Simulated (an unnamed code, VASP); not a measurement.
Two plane-wave programs on GePt3

```
CELL_PARAMETERS angstrom
5.14597 0.00000 0.00000
0.00000 5.14597 0.00000
0.00000 0.00000 5.14597
ATOMIC_POSITIONS crystal
Ge 0.00000 0.00000 0.00000
Ge 0.50000 0.50000 0.50000
Pt 0.25000 0.00000 0.50000
Pt 0.50000 0.75000 0.00000
Pt 0.75000 0.00000 0.50000
Pt 0.50000 0.25000 0.00000
Pt 0.00000 0.50000 0.75000
Pt 0.00000 0.50000 0.25000
```

Alike in both runs: task single point; functional LDA; k mesh 4 × 4 × 4; no spin polarisation.

```csv
,VASP,unnamed code
version,VASP 6.6.1,unnamed code
potentials or method,"VASP PAW LDA potentials, release 64 (Ge_d, Pt)",PAW plane waves
plane-wave cutoff (eV),500,420
occupations,"fermi-dirac, width 0.1 eV",fermi-dirac
valence electrons in the cell,88,136
```

```tsv
	VASP	unnamed code	unnamed code less VASP
gap on the k mesh at the Fermi level (eV)	none	none	-
pressure (GPa)	-16.5	-16.8	-0.27
```

LDA's correlation is that of Perdew and Zunger in VASP and of Perdew and Wang (1992) in the unnamed code. A gap of «none» marks a metal or a gap that the smearing closes. VASP's potentials hold 88 valence electrons a cell and the unnamed code's 136, so a difference there can come from the potentials and not from the codes.

Spin-orbit coupling is off throughout.

Run times:

|  | VASP | unnamed code |
| --- | --- | --- |
| wall time | not given | 8.8 s |
| run on | 1 core | 1 thread |
| processor | AMD EPYC (Zen 3) | Intel Xeon Platinum 8488C (Sapphire Rapids) |
| launch command | `mpirun -np 1 vasp_std > vasp.out` | `dft run input.yaml --threads 1 --pin off --max-ram 2560MiB --backend cpu --events-out ev --progress --plain --runs-dir out` |

Each time is that of a single run on a host shared with other jobs, which can slow it. A run may also have computed things that aren't shown. The unnamed code was a development build. These times show the scale of the cost.
